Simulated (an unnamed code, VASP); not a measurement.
**Two plane-wave programs on NiSO**

Contents of INCAR:

```
PREC = Accurate
ENCUT = 520
EDIFF = 1E-6
ISMEAR = 0
SIGMA = 0.01
LREAL = False
LASPH = True
NELM = 100
ALGO = Normal
ISIF = 2
LWAVE = False
LCHARG = True
LDIPOL = True
IDIPOL = 3
DIPOL = 0.5 0.5 0.313
GGA = PE
LELF = True
LVHAR = True
LVACPOTAV = True
NBANDS = 18
```

The input KPOINTS:

```
Automatic mesh
0
Gamma
  12 12 1
```

Contents of POSCAR:

```
NiSO
1.0
    3.0482167974      0.0000000000      0.0000000000
   -1.5241083987      2.6398331828      0.0000000000
    0.0000000000      0.0000000000     28.7292417592
Ni O S
1 1 1
Direct
    0.0000000000      0.0000000000      0.3174682624
    0.3333333333      0.6666666667      0.3483859696
    0.6666666667      0.3333333333      0.2739547693
```

Input for the unnamed code:

```yaml
crystal:
  lattice:
    - [3.0482167974, 0.0, 0.0]
    - [-1.5241083987, 2.6398331828, 0.0]
    - [0.0, 0.0, 28.7292417592]
  atoms:
    - { symbol: Ni, position: [0.0, 0.0, 0.3174682624] }
    - { symbol: O, position: [0.3333333333, 0.6666666667, 0.3483859696] }
    - { symbol: S, position: [0.6666666667, 0.3333333333, 0.2739547693] }
  periodic: [true, true, false]
kpoints:
  mp_grid: { grid: [12, 12, 1] }
  band_path:
    path:
      - [0.0, 0.0, 0.0]
      - [0.5, 0.0, 0.0]
      - [0.3333333333, 0.3333333333, 0.0]
      - [-0.130208, 0.260417, 0.0]
      - [0.0, 0.25, 0.0]
    npoints: 1
hamiltonian:
  xc: pbe
scf:
  occupations: { method: fixed }
  n_extra_bands: 4
output:
  forces: true
  stress: true
  eigenvalues: true
```

Alike in both runs: task single point; functional PBE; k mesh 12 × 12 × 1; no spin polarisation.

|  | VASP | unnamed code |
| --- | --- | --- |
| version | VASP 6.6.1 | unnamed code |
| potentials or method | VASP PAW PBE potentials, release 64 (Ni, O, S) | plane waves, PAW |
| plane-wave cutoff (eV) | 520 | 420 |
| occupations | gaussian, width 0.01 eV | fixed |
| valence electrons in the cell | 22 | 30 |

```csv
,VASP,unnamed code,unnamed code less VASP
gap on the k mesh at the Fermi level (eV),0.31,0.33,+0.017
rms of the force components (eV/Å),0.135,0.131,-0.0042
```

Atom by atom the forces differ by 0.006 eV/Å (rms over components). VASP's potentials hold 22 valence electrons a cell and the unnamed code's 30, so a difference there can come from the potentials and not from the codes.

Cost of the runs:

- unnamed code: 6.1 s of wall time on 2 threads of an Arm Neoverse V2, started by `dft run input.yaml --threads 2 --pin off --max-ram 2764MiB --backend cpu --events-out ev --progress --plain --runs-dir out`.

Each run was timed once on a host shared with other jobs, which can slow it. A run may also have computed things that aren't shown. The unnamed code was a development build. These times show the scale of the cost.
